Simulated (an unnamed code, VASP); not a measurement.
One calculation of Nb, two programs

```xyz
1
Lattice="-1.6563 1.6563 1.6563 1.6563 -1.6563 1.6563 1.6563 1.6563 -1.6563" Properties=species:S:1:pos:R:3 pbc="T T T"
Nb    0.0000    0.0000    0.0000
```

Alike in both runs: functional PBE; k mesh 14 × 14 × 14; occupations gaussian, width 0.1 eV; no spin polarisation.

The unnamed code relaxed the structure, and its values are those at the end. VASP's run is a single point on that final structure, the one shown.

```csv
,VASP,unnamed code
version,VASP 6.6.1,unnamed code
potentials or method,"VASP PAW PBE potentials, release 64 (Nb_sv)","scalar-relativistic, plane waves, PAW"
plane-wave cutoff (eV),520,420
valence electrons in the cell,13,13
```

```csv
,VASP,unnamed code,unnamed code less VASP
gap on the k mesh at the Fermi level (eV),none,none,-
pressure (GPa),-0.4,-0.1,+0.30
```

A gap of «none» marks a metal or a gap that the smearing closes.

Time and hardware:

- unnamed code: 2.2 s of wall time on 2 threads of an Intel Xeon Platinum 8581C (Emerald Rapids), started by `dft run input.yaml --threads 2 --pin off --max-ram 5120MiB --backend cpu --events-out ev --progress --plain --runs-dir out`.

Each time is that of a single run on a shared host, so it is rough. The unnamed code's time covers its whole relaxation, of 4 steps. The unnamed code was a development build.
